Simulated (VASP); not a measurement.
Runs of VASP 6.6.1 on KBr. It takes space group F-43m (No. 216, cubic). The conventional cell has a = 7.377 Å, b = 7.377 Å, c = 7.377 Å, α = 90.00°, β = 90.00°, γ = 90.00°. K (site symmetry -43m) has 4 Br at 3.19 Å within 4.2 Å. Within 4.2 Å of Br (site symmetry -43m) lie 4 K at 3.19 Å. 

| level | potentials or basis | spin | k mesh | grid for exact exchange (PRECFOCK) | share of exact exchange | screening parameter | gap on the mesh (eV) | pressure (GPa) |
| --- | --- | --- | --- | --- | --- | --- | --- | --- |
| PBE | VASP PAW PBE potentials, release 64 (K_sv, Br) | off | 6 × 6 × 6 | - | - | - | 4.28 | 0.3 |
| HSE06 | VASP PAW PBE potentials, release 64 (K_sv, Br) | off | 4 × 4 × 4 | Normal | 0.25 | 0.2079 1/Å | (a) | 0.2 |
| r2SCAN | VASP PAW PBE potentials, release 64 (K_sv, Br) | off | 6 × 6 × 6 | - | - | - | (b) | 0.0 |
| PBE | VASP PAW PBE potentials, release 64 (K_sv, Br) | non-collinear, zero start, SOC | 6 × 6 × 6 | - | - | - | - | 0.3 |
| LDA | VASP PAW LDA potentials, release 64 (K_sv, Br) | off | 6 × 6 × 6 | - | - | - | 3.99 | -1.0 |

Alike in all rows: task single point; cell as given; cutoff (eV) 520; smearing gaussian 0.01 eV.

Problem. Estimate the missing entries.

Solution. (a) 5.39; (b) 4.84.

Caveats: the structure was generated, so it needn't be the stable form of KBr; the PAW data sets were made with another functional, which shifts forces and pressure a little (at least some runs).

A k mesh can miss the band edges, and rows without SOC leave out spin-orbit coupling on Br.

Wall times with 2 atoms in the input: LDA single point, 28 s; PBE single point, 37 s; r2SCAN single point, 86 s; PBE single point with spin-orbit coupling, 3.3 min; HSE06 single point, 9.8 min. They ran on one MPI rank of Intel Xeon Platinum 8488C (Sapphire Rapids). Launch command of the longest: `mpirun -np 1 vasp_std > vasp.out`. The times give a sense of scale, and aren't a controlled comparison. The hosts were shared with other jobs.
